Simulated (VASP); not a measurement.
Wanted: the native input for a VASP 6.6.1 run.

```
Task                   : relaxation of shape and atoms at fixed volume
Functional             : PBE
Potentials or basis    : VASP PAW PBE potentials, release 64 (Al, N)
Cutoff                 : 600 eV
k mesh                 : 9 × 9 × 6
Occupations            : gaussian, width 0.02 eV
Spin                   : no spin polarisation
Dipole correction      : no
Further INCAR settings : ALGO = Normal; EDIFF = 1e-07; IBRION = 2; EDIFFG = -0.01; NSW = 50; ISIF = 4
```

The structure of AlN lies in POSCAR:

```
AlN
1.0
    3.0378671983      0.0000000000      0.0000000000
   -1.5189335991      2.6308701670      0.0000000000
    0.0000000000      0.0000000000      4.8480558223
Al N
2 2
Direct
    0.3333333333      0.6666666667     -0.0014193369
    0.6666666667      0.3333333333      0.4985806631
    0.3333333333      0.6666666667      0.3814193369
    0.6666666667      0.3333333333      0.8814193369
```

These files were run (other wordings do the same):

INCAR

```
SYSTEM = AlN
ALGO     = Normal         ! electronic algorithm
EDIFF    = 1E-7           ! SCF threshold, eV
EDIFFG   = -0.01          ! ionic threshold
ENCUT    = 600            ! plane-wave cutoff, eV
GGA      = PE             ! functional
GGA_COMPAT= .FALSE.      
IBRION   = 2              ! ionic algorithm
ISIF     = 4              ! what is computed and relaxed
ISMEAR   = 0              ! smearing method
LASPH    = .TRUE.         ! aspherical terms in the spheres
LCHARG   = .FALSE.        ! write CHGCAR
LREAL    = .FALSE.        ! projectors in reciprocal space
LWAVE    = .FALSE.        ! write WAVECAR
NELM     = 120            ! most SCF steps
NELMIN   = 4            
NSW      = 50             ! ionic steps
PREC     = Accurate       ! precision mode
SIGMA    = 0.02           ! smearing width, eV
```

KPOINTS

```
k-points
0
G
  9 9 6
  0 0 0
```

Potentials or basis: VASP PAW PBE potentials, release 64 (Al, N).

Command:

```bash
$ cat potpaw_PBE.64/Al/POTCAR potpaw_PBE.64/N/POTCAR > POTCAR
$ mpirun -np 1 vasp_std > vasp.out
```

Results of the run:

The energy gained by relaxing is 0.0 meV/atom. The ionic steps are 6, the pressure after relaxing is 21.5 GPa and the band gap on the k mesh is 4.84 eV.

It took 53 s on 1 thread of Intel Xeon 8481C (shared host), peak memory 0.17 GiB.
